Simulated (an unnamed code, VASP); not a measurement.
## One calculation of Ru, two programs

```
Ru
1.0
     0.00000    1.91176    1.91176
     1.91176    0.00000    1.91176
     1.91176    1.91176    0.00000
Ru
1
Cartesian
  0.0000 0.0000 0.0000
```

Alike in both runs: task single point; functional r2SCAN; k mesh 11 × 11 × 11; occupations tetrahedron; no spin polarisation.

|  | VASP | unnamed code |
| --- | --- | --- |
| version | VASP 6.6.1 | unnamed code |
| potentials or method | VASP PAW PBE potentials, release 64 (Ru_sv) | PAW plane waves |
| plane-wave cutoff (eV) | 620 | 500 |
| valence electrons in the cell | 16 | 16 |

```tsv
	VASP	unnamed code	unnamed code less VASP
pressure (GPa)	-9.4	-9.5	-0.09
```

VASP's potentials were made for PBE, not for r2SCAN. The unnamed code's warnings: band table not solved further, product built on unsolved table, tetrahedron derivatives may miss energy slope.
